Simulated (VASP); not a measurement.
BeSe2, 6 atoms in the cell. The structure is hexagonal, space group P6/mmm (No. 191). The conventional cell has a = 5.333 Å, b = 5.333 Å, c = 6.285 Å, α = 90.00°, β = 90.00°, γ = 120.00°. Be (site symmetry 6mm) has 1 Se at 2.00 Å and 1 Be at 2.28 Å within 2.7 Å. Within 3.5 Å of Se (site symmetry mmm) lie 4 Se at 2.67 Å and 4 Be at 2.90 Å. Within 2.7 Å of Se (site symmetry 6/mmm) lie 2 Be at 2.00 Å. The cell was generated, and may not be a known phase.

```yaml
Program: VASP 6.6.1
Task: single point
Functional: PBE
Potentials_or_basis: VASP PAW PBE potentials, release 64 (Be, Se)
Cutoff: 600 eV
k_mesh: 4 × 4 × 2
Occupations: gaussian, width 0.2 eV
Spin: no spin polarisation
Dipole_correction: no
Further_INCAR_settings: ALGO = Normal; EDIFF = 1e-06; NBANDS = 23
```

Potentials or basis: VASP PAW PBE potentials, release 64 (Be, Se).

The run is started by

```bash
$ cat potpaw_PBE.64/Be/POTCAR potpaw_PBE.64/Se/POTCAR > POTCAR
$ mpirun -np 1 vasp_std > vasp.out
```

Hardware: 1 thread of Intel Xeon 8481C, on a shared host.

Problem. How long does it take, and how much memory?

Solution. It took 50 s on 1 thread of Intel Xeon 8481C, on a shared host, peak memory 0.32 GiB. Counts: scf iterations 15, k points 8.
